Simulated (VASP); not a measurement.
Input of a VASP 6.6.1 run:

Contents of POSCAR:

```
ZnO
1.0
    3.3162243829      0.0000000000      0.0000000000
   -1.6581121915      2.8018873759      0.0000000000
    0.0000000000      0.0000000000      5.2109518227
Zn O
2 2
Direct
    0.3320297847      0.6640595694     -0.0038562075
    0.6679702153      0.3359404306      0.4961437925
    0.3306176637      0.6612353273      0.3788562075
    0.6693823363      0.3387646727      0.8788562075
```

File INCAR.step1:

```
PREC = Accurate
ENCUT = 520
ISMEAR = 0
SIGMA = 0.01
LREAL = False
LASPH = True
NELM = 80
NBANDS = 26
GGA = PE
ALGO = Normal
EDIFF = 1E-4
LWAVE = True
LCHARG = False
```

Contents of INCAR.step2:

```
PREC = Accurate
ENCUT = 520
EDIFF = 1E-7
ISMEAR = 0
SIGMA = 0.01
LREAL = False
LASPH = True
NELM = 80
ALGO = Normal
ISIF = 2
LWAVE = False
LCHARG = True
METAGGA = R2SCAN
LMIXTAU = True
LELF = True
LVHAR = True
NBANDS = 26
ISTART = 1
```

Contents of KPOINTS:

```
regular mesh
0
Gamma
  12 12 6
```

Potentials or basis: VASP PAW PBE potentials, release 64 (Zn, O).

Command:

```console
$ cat potpaw_PBE.64/Zn/POTCAR potpaw_PBE.64/O/POTCAR > POTCAR
$ cp INCAR.step1 INCAR
$ mpirun -np 1 vasp_std > vasp.out
$ cp INCAR.step2 INCAR
$ mpirun -np 1 vasp_std > vasp.out
```

Question: What does it give for the pressure?

Answer: -2.7 GPa.

Question: Predict the band gap on the k mesh.

Answer: 1.18 eV.

Question: What does it give for the largest force?

Answer: 0.011 eV/Å.

Stress tensor (GPa, compression positive):
```
-4.27  0.00  0.00
 0.00 -2.18  0.00
 0.00  0.00 -1.69
```

Caveat: the cell differs from its parent crystal (uniaxial x strain +2.5%); the PAW data sets were made with another functional, which shifts forces and pressure a little.

Cost: the r2SCAN single point behind this (4 atoms in its input) took 19 min (wall time) on one MPI rank of Intel Xeon 8259CL. The host was shared with other jobs.
